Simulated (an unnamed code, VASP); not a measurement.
One calculation of SiO2, two programs

```
CELL_PARAMETERS angstrom
4.27980 0.00000 0.00000
0.00000 4.27980 0.00000
0.00000 0.00000 2.34200
ATOMIC_POSITIONS crystal
Si 0.50000 0.50000 0.50000
Si 0.00000 0.00000 0.00000
O 0.69443 0.69443 0.00000
O 0.19443 0.80557 0.50000
O 0.30557 0.30557 0.00000
O 0.80557 0.19443 0.50000
```

Alike in both runs: task single point; functional LDA; k mesh 6 × 6 × 8; occupations gaussian, width 0.05 eV; no spin polarisation.

```csv
,VASP,unnamed code
version,VASP 6.6.1,unnamed code
potentials or method,"VASP PAW LDA potentials, release 64 (Si, O_h), cutoff 910 eV","scalar-relativistic, plane waves, PAW"
valence electrons in the cell,32,32
```

```csv
,VASP,unnamed code,unnamed code less VASP
gap on the k mesh at the Fermi level (eV),6.97,6.97,-0.004
least direct gap on the mesh (eV),6.97,6.97,-0.004
rms of the force components (eV/Å),0.010,0.035,+0.0255
```

LDA's correlation is that of Perdew and Zunger in VASP and of Perdew and Wang (1992) in the unnamed code. Atom by atom the forces differ by 0.026 eV/Å (rms over components).

Noted on VASP's run: the cutoff is short for stress, so the pressure is rough.

Time and hardware:

- unnamed code: 4.7 s of wall time on 2 threads of an Arm Neoverse N1, started by `dft run input.yaml --threads 2 --pin off --max-ram 4096MiB --backend cpu --events-out ev --progress --plain --runs-dir out`.

Each run was timed once on a shared host, so it is rough. A run may also have computed things that aren't shown. The unnamed code was a development build. These times show the scale of the cost.
